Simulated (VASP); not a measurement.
A run of VASP 6.6.1 is set up as follows.

Contents of INCAR:

```
SYSTEM = Nd2CdC2
PREC     = Accurate       ! precision mode
ENCUT    = 600            ! plane-wave cutoff, eV
EDIFF    = 1E-6           ! SCF threshold, eV
ISMEAR   = 0              ! smearing method
SIGMA    = 0.1            ! smearing width, eV
LREAL    = .False.        ! projectors in reciprocal space
LASPH    = .True.         ! aspherical terms in the spheres
NELM     = 200            ! most SCF steps
ALGO     = Normal         ! electronic algorithm
ISIF     = 2              ! what is computed and relaxed
LWAVE    = .False.        ! write WAVECAR
LCHARG   = .False.        ! write CHGCAR
GGA      = PE             ! functional
NBANDS   = 29             ! bands
GGA_COMPAT= .False.      
LMAXMIX  = 6              ! l up to which the mixer works
```

The input KPOINTS:

```
Automatic mesh
0
Gamma
  6 6 6
  0 0 0
```

File POSCAR:

```
Nd2CdC2
1.0
   -1.9051766169      1.9051766169      6.8061510609
    1.9051766169     -1.9051766169      6.8061510609
    1.9051766169      1.9051766169     -6.8061510609
Nd Cd C
2 1 2
Direct
    0.1589256435      0.1589256435      0.0000000000
    0.8410743565      0.8410743565      0.0000000000
    0.5000000000      0.5000000000      0.0000000000
    0.6602555109      0.6602555109      0.0000000000
    0.3397444891      0.3397444891      0.0000000000
```

Potentials or basis: VASP PAW PBE potentials, release 64 (Nd_3, Cd, C), 4f in core.

Launch:

```bash
$ cat potpaw_PBE.64/Nd_3/POTCAR potpaw_PBE.64/Cd/POTCAR potpaw_PBE.64/C/POTCAR > POTCAR
$ mpirun -np 1 vasp_std > vasp.out
```

Task: What does it give for the band gap on the k mesh?

Result: Zero (bands 21 and 22 overlap by 0.98 eV).

Task: What does it give for the pressure?

Result: 0.7 GPa.

Task: Predict the largest force.

Result: 0.048 eV/Å.

Forces in eV/Å, atoms in the order of the input:
```
Nd   0.000  0.000 -0.013
Nd   0.000  0.000  0.013
Cd   0.000  0.000  0.000
C    0.000  0.000  0.048
C    0.000  0.000 -0.048
```

Caveat: spin-orbit coupling is left out, which moves the levels of the heavy elements; the 4f electrons are frozen in the core, so they carry no moment and show no levels. Spin polarisation is off, so any magnetic state and its effect on volume and gap are missing.

The PBE single point behind this (5 atoms in its input) took 9.7 min of wall time on one MPI rank of Intel Xeon Platinum 8175M (Skylake/Cascade Lake). The host was shared, so the time is rough.
